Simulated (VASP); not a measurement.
# SnTe2 (R-3m) in VASP: single point with PBE

Aim: the single point of SnTe2 with PBE.

All numbers are computed with VASP 6.6.1; they aren't measurements. Logs are shortened: lines on timing, memory, paths and dates and some standing lists are left out, and cuts for length are marked.

**1. The cell of the first run**

The structure is trigonal, space group R-3m (No. 166). The conventional cell has a = 4.177 Å, b = 4.177 Å, c = 18.873 Å, α = 90.00°, β = 90.00°, γ = 120.00°. Within 3.9 Å of Sn (site symmetry -3m) lie 6 Te at 2.97 Å. Within 3.9 Å of Te (site symmetry 3m) lie 3 Sn at 2.97 Å and 3 Te at 3.71 Å.

**2. Single point, PBE**

Input file INCAR:

```
SYSTEM = SnTe2
PREC = Accurate ; ENCUT = 500
EDIFF = 1E-6 ; ISMEAR = -1
SIGMA = 0.02 ; LREAL = .False.
LASPH = .True. ; NELM = 120
ALGO = Normal ; ISIF = 2
LWAVE = .False. ; LCHARG = .False.
GGA = PE ; NBANDS = 20
GGA_COMPAT = .False.
```

Input file KPOINTS:

```
Automatic mesh
0
Gamma
  6 6 6
  0 0 0
```

Input file POSCAR:

```
SnTe2
1.0
    2.0883103871      1.2056865642      6.2909642669
   -2.0883103871      1.2056865642      6.2909642669
    0.0000000000     -2.4113731283      6.2909642669
Sn Te
1 2
Direct
    0.0000000000      0.0000000000      0.0000000000
    0.2413664389      0.2413664389      0.2413664389
    0.7586335611      0.7586335611      0.7586335611
```

Potentials or basis: VASP PAW PBE potentials, release 64 (Sn_d, Te).

Command:

```
cat potpaw_PBE.64/Sn_d/POTCAR potpaw_PBE.64/Te/POTCAR > POTCAR
mpirun -np 1 vasp_std > vasp.out
```

OUTCAR:

```text
SYSTEM = SnTe2
   PREC = Accurate
   ENCUT = 500
   EDIFF = 1E-6
   ISMEAR = -1
   LREAL = .False.
   LASPH = .True.
   NELM = 120
   ISIF = 2
   GGA = PE

 ion  position               nearest neighbor table
   1  0.000  0.000  0.000-   3 2.97   3 2.97   2 2.97   2 2.97   3 2.97   2 2.97
   2  0.241  0.241  0.241-   1 2.97   1 2.97   1 2.97
   3  0.759  0.759  0.759-   1 2.97   1 2.97   1 2.97

  LATTYP: Found a trigonal (rhomboedric) cell.
 ALAT       =     6.7372807401
 COS(alpha) =     0.8078453920

  Lattice vectors:

 A1 = (   2.0883103871,   1.2056865642,   6.2909642669)
 A2 = (  -2.0883103871,   1.2056865642,   6.2909642669)
 A3 = (   0.0000000000,  -2.4113731283,   6.2909642669)

Analysis of symmetry for initial positions (statically):
=====================================================================
 Subroutine PRICEL returns:
 Original cell was already a primitive cell.

 Routine SETGRP: Setting up the symmetry group for a
 trigonal (rhombohedral) supercell.

 Subroutine GETGRP returns: Found 12 space group operations
 (whereof 12 operations were pure point group operations)
 out of a pool of 12 trial point group operations.

The static configuration has the point symmetry D_3d.

Analysis of symmetry for dynamics (positions and initial velocities):
=====================================================================
 Subroutine PRICEL returns:
 Original cell was already a primitive cell.

 Routine SETGRP: Setting up the symmetry group for a
 trigonal (rhombohedral) supercell.

 Subroutine GETGRP returns: Found 12 space group operations
 (whereof 12 operations were pure point group operations)
 out of a pool of 12 trial point group operations.

The dynamic configuration has the point symmetry D_3d.

 Subroutine INISYM returns: Found 12 space group operations
 (whereof 12 operations are pure point group operations),
 and found     1 'primitive' translations

----------------------------------------------------------------------------------------

                                     Primitive cell

  volume of cell :      95.0381

  direct lattice vectors                    reciprocal lattice vectors
[... 81 lines left out ...]
   ISTART =      0    job   : 0-new  1-cont  2-samecut
   ICHARG =      2    charge: 1-file 2-atom 10-const
   ISPIN  =      1    spin polarized calculation?
   LNONCOLLINEAR =      F non collinear calculations
   LSORBIT =      F    spin-orbit coupling
   LASPH  =      T    aspherical Exc in radial PAW
   ENCUT  =  500.0 eV  36.75 Ry    6.06 a.u.  12.28 12.28 12.28*2*pi/ulx,y,z
   NELM   =    120;   NELMIN=  2; NELMDL= -5     # of ELM steps
   EDIFF  = 0.1E-05   stopping-criterion for ELM
   LREAL  =      F    real-space projection
   EDIFFG = 0.1E-04   stopping-criterion for IOM
   NSW    =      0    number of steps for IOM
   IBRION =     -1    ionic relax: 0-MD 1-quasi-New 2-CG
   NFREE  =      0    steps in history (QN), initial steepest desc. (CG)
   ISIF   =      2    stress and relaxation
   ISYM   =      2    0-nonsym 1-usesym 2-fastsym
   POTIM  = 0.5000    time-step for ionic-motion
   TEBEG  =    0.0;   TEEND  =   0.0 temperature during run
   PSTRESS=    0.0 pullay stress
   NELECT =      26.0000    total number of electrons
   NUPDOWN=      -1.0000    fix difference up-down
   EMIN   =  10.00;   EMAX   =-10.00  energy-range for DOS
   EFERMI =   0.00;   METHOD = LEGACY
   ISMEAR =    -1;   SIGMA  =   0.02  broadening in eV -4-tet -1-fermi 0-gaus
   EFERMI_NEDOS =   21; number of points for ismear=-14 and -15
   IALGO  =     38    algorithm
   IMIX   =      4    mixing-type and parameters
     AMIX     =   0.40;   BMIX     =  1.00
     AMIX_MAG =   1.60;   BMIX_MAG =  1.00
  volume/ion in A,a.u.               =      31.68       213.78
  Fermi-wavevector in a.u.,A,eV,Ry     =   1.062755  2.008316 15.367086  1.129449
  Thomas-Fermi vector in A             =   2.198217
   LORBIT       =      0    0 simple, 1 ext, 2 COOP (PROOUT), +10 PAW based schemes
   GGA     = PE    functional components
   LHFCALC =     F    Hartree Fock is set to
   AEXX    =    0.0000 exact exchange contribution
   IVDW    =     0    specifies the selected vdW correction
   LEPSILON=     F    determine dielectric tensor
   LRPA    =     F    only Hartree local field effects (RPA)
 non-spin polarized calculation
  energy-cutoff  :      500.00
  volume of cell :       95.04
 maximum number of plane-waves:      2437
 NGX is ok and might be reduce to    50

 number of electron      26.0000003 magnetization

 Free energy of the ion-electron system (eV)
  ---------------------------------------------------
  ext. energy  EPLUGINS =         0.00000000
  ---------------------------------------------------
  free energy    TOTEN  =       -10.36012240 eV

  energy without entropy =      -10.35445104  energy(sigma->0) =      -10.35728672

 E-fermi :   6.0454     XC(G=0):  -9.3813

 val. band max:        6.0449013017   @ k =  -0.3333   0.5000   0.1667
 cond. band min:       6.0503365458   @ k =   0.5000   0.5000   0.3333
 fundamental gap:      0.0054352441
 Fermi energy:         6.0454276356

 k-point     1 :       0.0000    0.0000    0.0000
  band No.  band energies     occupation
      1     -15.4203      2.00000
      2     -15.4203      2.00000
      3     -15.4001      2.00000
      4     -15.3938      2.00000
      5     -15.3938      2.00000
      6      -6.4405      2.00000
[... 541 lines left out ...]
     19      13.4089      0.00000
     20      14.6725      0.00000

 [... further k-points ...]

------------------------ aborting loop because EDIFF is reached ----------------------------------------

  FORCE on cell =-STRESS in cart. coord.  units (eV):
  Direction    XX          YY          ZZ          XY          YZ          ZX
  --------------------------------------------------------------------------------------
  -------------------------------------------------------------------------------------
  Total        1.1339008      1.1339008      1.2109306      0.0000000      0.0000000     -0.0000000
  in kB       19.1155906     19.1155906     20.4141783      0.0000000      0.0000000     -0.0000000
  external PRESSURE =      19.5484531 kB  Pullay stress =       0.0000000 kB

 VOLUME and BASIS-vectors are now :
 -----------------------------------------------------------------------------
  energy-cutoff  :      500.00
  volume of cell :       95.04
      direct lattice vectors                 reciprocal lattice vectors
     2.088310387  1.205686564  6.290964267     0.239428010  0.138233826  0.052986048
    -2.088310387  1.205686564  6.290964267    -0.239428010  0.138233826  0.052986048
     0.000000000 -2.411373128  6.290964267     0.000000000 -0.276467652  0.052986048

 POSITION                                       TOTAL-FORCE (eV/Angst)
 -----------------------------------------------------------------------------------
      0.00000      0.00000      0.00000        -0.000000     -0.000000      0.000000
      0.00000      0.00000      4.55528         0.000000     -0.000000     -0.373466
      0.00000      0.00000     14.31761         0.000000      0.000000      0.373466
 -----------------------------------------------------------------------------------
    total drift:                                0.000000     -0.000000      0.000000

  FREE ENERGIE OF THE ION-ELECTRON SYSTEM (eV)
  ---------------------------------------------------
  free  energy   TOTEN  =       -10.3601224017 eV

  energy  without entropy=      -10.3544510421  energy(sigma->0) =      -10.35728672
```

OSZICAR:

```text
N       E                     dE             d eps       ncg     rms          rms(c)
DAV:   1     0.179920254535E+03    0.17992E+03   -0.11189E+04  1284   0.132E+03
DAV:   2     0.867039576956E+01   -0.17125E+03   -0.16557E+03  1340   0.334E+02
DAV:   3    -0.969033497253E+01   -0.18361E+02   -0.17972E+02  1584   0.101E+02
DAV:   4    -0.103833433700E+02   -0.69301E+00   -0.68952E+00  1512   0.203E+01
DAV:   5    -0.104089236638E+02   -0.25580E-01   -0.25579E-01  1744   0.408E+00    0.699E+00
DAV:   6    -0.103625786342E+02    0.46345E-01   -0.11579E-01  1620   0.343E+00    0.453E+00
DAV:   7    -0.103612584263E+02    0.13202E-02   -0.58990E-02  1556   0.182E+00    0.315E-01
DAV:   8    -0.103599285127E+02    0.13299E-02   -0.73272E-03  1512   0.828E-01    0.253E-01
DAV:   9    -0.103600884313E+02   -0.15992E-03   -0.76553E-04  1436   0.170E-01    0.616E-02
DAV:  10    -0.103601081702E+02   -0.19739E-04   -0.54696E-05  1548   0.409E-02    0.259E-02
DAV:  11    -0.103601218966E+02   -0.13726E-04   -0.16678E-05  1424   0.238E-02    0.463E-03
DAV:  12    -0.103601224017E+02   -0.50510E-06   -0.39673E-07  1028   0.496E-03
   1 F= -.10360122E+02 E0= -.10357287E+02  d E =-.567136E-02
```

Wall time 1.9 min (1 thread of Intel Xeon 8481C, shared host); peak memory 0.36 GiB.

What came out:

| Item | Value |
| --- | --- |
| Free energy | -10.3601 eV |
| Pressure | 2.0 GPa |
| Largest force | 0.373 eV/Å |
| Band gap on the k mesh | zero (bands 13 and 14 overlap by 0.76 eV) |

Forces in eV/Å, atoms in the order of the input:
```
Sn   0.000  0.000  0.000
Te   0.000  0.000 -0.373
Te   0.000  0.000  0.373
```

Levels at points of the mesh, in eV from the Fermi level:
```tsv
k point	band 9	band 10	band 11	band 12	band 13	band 14	band 15	band 16	band 17	band 18
(0.00, 0.00, 0.00)	-0.63	-0.63	-0.60	-0.60	-0.02	0.03	2.54	2.97	2.97	6.46
(0.50, 0.00, 0.00)	-4.27	-2.89	-2.26	-2.21	-1.16	0.45	2.49	4.92	5.70	5.76
(0.50, 0.50, 0.00)	-4.81	-2.69	-2.04	-1.14	-0.17	0.12	2.88	3.46	3.62	4.40
(0.50, 0.50, 0.50)	-2.54	-1.03	-1.03	-0.15	-0.15	1.92	2.35	3.04	3.04	5.45
```

Caveat: semilocal functionals underestimate gaps, and a narrow one can read as zero; spin-orbit coupling is left out, which moves the levels of the heavy elements.
